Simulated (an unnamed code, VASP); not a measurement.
Two plane-wave programs on Sn

```
CELL_PARAMETERS angstrom
0.00000 -3.32815 -3.32815
0.00000 3.32815 -3.32815
6.65630 0.00000 0.00000
ATOMIC_POSITIONS crystal
Sn 0.50000 0.50000 0.00901
Sn 0.00000 0.00000 0.49099
Sn 0.00000 0.50000 0.25000
Sn 0.50000 0.00000 0.75000
```

Change from the starting cell: mode 6 (140.4 1/cm) frozen in, largest displacement -0.060 Å.

Alike in both runs: task single point; functional PBE; k mesh 14 × 14 × 10; occupations gaussian, width 0.15 eV; no spin polarisation.

|  | VASP | unnamed code |
| --- | --- | --- |
| version | VASP 6.6.1 | unnamed code |
| potentials or method | VASP PAW PBE potentials, release 64 (Sn_d) | scalar-relativistic, plane waves, PAW |
| plane-wave cutoff (eV) | 520 | 420 |
| valence electrons in the cell | 56 | 56 |

|  | VASP | unnamed code | unnamed code less VASP |
| --- | --- | --- | --- |
| gap on the k mesh at the Fermi level (eV) | none | none | - |
| pressure (GPa) | 0.0 | 0.0 | +0.03 |
| traceless stress, the component that is largest in VASP (GPa) | -0.05 | -0.05 | +0.001 |
| rms of the force components (eV/Å) | 0.210 | 0.210 | +0.0001 |

Atom by atom the forces differ by 0.000 eV/Å (rms over components). A gap of «none» marks a metal or a gap that the smearing closes.

Run times:

- unnamed code: 106 s of wall time on 2 threads of an Intel Xeon at 2.5 GHz (Skylake/Cascade Lake), started by `dft run input.yaml --threads 2 --pin off --max-ram 5120MiB --backend cpu --events-out ev --progress --plain --runs-dir out`.

Each run was timed once on a host shared with other jobs, which can slow it. A run may also have computed things that aren't shown. The unnamed code was a development build. These times show the scale of the cost.
